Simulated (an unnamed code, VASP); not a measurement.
B: VASP beside the unnamed code

```
B
1.0
     1.62592    0.00015    0.01246
    -0.00050    2.88019    0.02099
    -0.25543   -0.11763   23.28828
B
12
Direct
  0.84660 0.97002 0.93845
  0.34497 0.47078 0.90239
  0.37734 0.60927 0.27210
  0.87565 0.11079 0.23611
  0.53018 0.80411 0.56933
  0.03183 0.30329 0.60534
  0.88104 0.69375 0.39495
  0.38271 0.19246 0.43089
  0.02407 0.89293 0.76427
  0.52242 0.39324 0.72811
  0.84243 0.52921 0.09706
  0.34076 0.03015 0.06102
```

Change from the starting cell: the structure that the rattled cell fell into.

Alike in both runs: functional PBE; k mesh 10 × 6 × 1; occupations gaussian, width 0.1 eV; no spin polarisation.

The unnamed code relaxed the structure, and its values are those at the end. VASP's run is a single point on that final structure, the one shown.

```csv
,VASP,unnamed code
version,VASP 6.6.1,unnamed code
potentials or method,"VASP PAW PBE potentials, release 64 (B)","scalar-relativistic, plane waves, PAW"
plane-wave cutoff (eV),520,420
valence electrons in the cell,36,36
```

```tsv
	VASP	unnamed code	unnamed code less VASP
gap on the k mesh at the Fermi level (eV)	none	none	-
pressure (GPa)	-0.1	-0.1	+0.03
rms of the force components (eV/Å)	0.010	0.010	-0.0005
```

A gap of «none» marks a metal or a gap that the smearing closes.

The k mesh is coarse, so the values compare programs but aren't converged.

How long it took:

|  | VASP | unnamed code |
| --- | --- | --- |
| wall time | not given | 103 s |
| run on | 1 core | 1 thread |
| processor | Intel Xeon 8259CL | Arm Neoverse V2 |
| launch command | `mpirun -np 1 vasp_std > vasp.out` | `dft run input.yaml --threads 1 --pin off --max-ram 2560MiB --backend cpu --events-out ev --progress --plain --runs-dir out` |

Each run was timed once on a host shared with other jobs, which can slow it. The unnamed code's time covers its whole relaxation, of 10 steps. The unnamed code was a development build.
